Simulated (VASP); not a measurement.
Write the native input for VASP 6.6.1 that does the following.

| Property | Result |
| --- | --- |
| Task | electric field gradients |
| Functional | PBE |
| Potentials or basis | VASP PAW PBE potentials, release 64 (Ir, Bi_d) |
| Cutoff | 520 eV |
| k mesh | 11 × 11 × 11 |
| Occupations | fermi-dirac, width 0.03 eV |
| Spin | no spin polarisation |
| Dipole correction | no |
| Further INCAR settings | ALGO = Normal; EDIFF = 1e-08; NBANDS = 19 |

The structure of BiIr (zincblende type) lies in POSCAR:

```
BiIr
1.0
    0.0000000000      3.0974923324      3.0974923324
    3.0974923324      0.0000000000      3.0974923324
    3.0974923324      3.0974923324      0.0000000000
Ir Bi
1 1
Direct
    0.0000000000      0.0000000000      0.0000000000
    0.2500000000      0.2500000000      0.2500000000
```

These files were run (other wordings do the same):

INCAR

```
SYSTEM = BiIr
PREC     = Accurate       ! precision mode
ENCUT    = 520            ! plane-wave cutoff, eV
EDIFF    = 1E-8           ! SCF threshold, eV
ISMEAR   = -1             ! smearing method
SIGMA    = 0.03           ! smearing width, eV
LREAL    = .False.        ! projectors in reciprocal space
LASPH    = .True.         ! aspherical terms in the spheres
NELM     = 80             ! most SCF steps
ALGO     = Normal         ! electronic algorithm
ISIF     = 2              ! what is computed and relaxed
LWAVE    = .False.        ! write WAVECAR
LCHARG   = .False.        ! write CHGCAR
GGA      = PE             ! functional
LEFG     = .True.       
NBANDS   = 19             ! bands
```

KPOINTS

```
regular mesh
0
Gamma
  11 11 11
  0 0 0
```

Potentials or basis: VASP PAW PBE potentials, release 64 (Ir, Bi_d).

Command:

```bash
$ cat potpaw_PBE.64/Ir/POTCAR potpaw_PBE.64/Bi_d/POTCAR > POTCAR
$ mpirun -np 1 vasp_std > vasp.out
```

It gave:

- Pressure: -2.3 GPa
- Band gap on the k mesh: zero (bands 12 and 13 overlap by 2.68 eV)
- Largest electric field gradient by atom: under 0.05 V/Å² on every atom

Caveat: spin-orbit coupling is left out, which moves the levels of the heavy elements.

Run time: 52 s on 1 thread of Intel Xeon 8481C (shared host), peak memory 0.24 GiB.
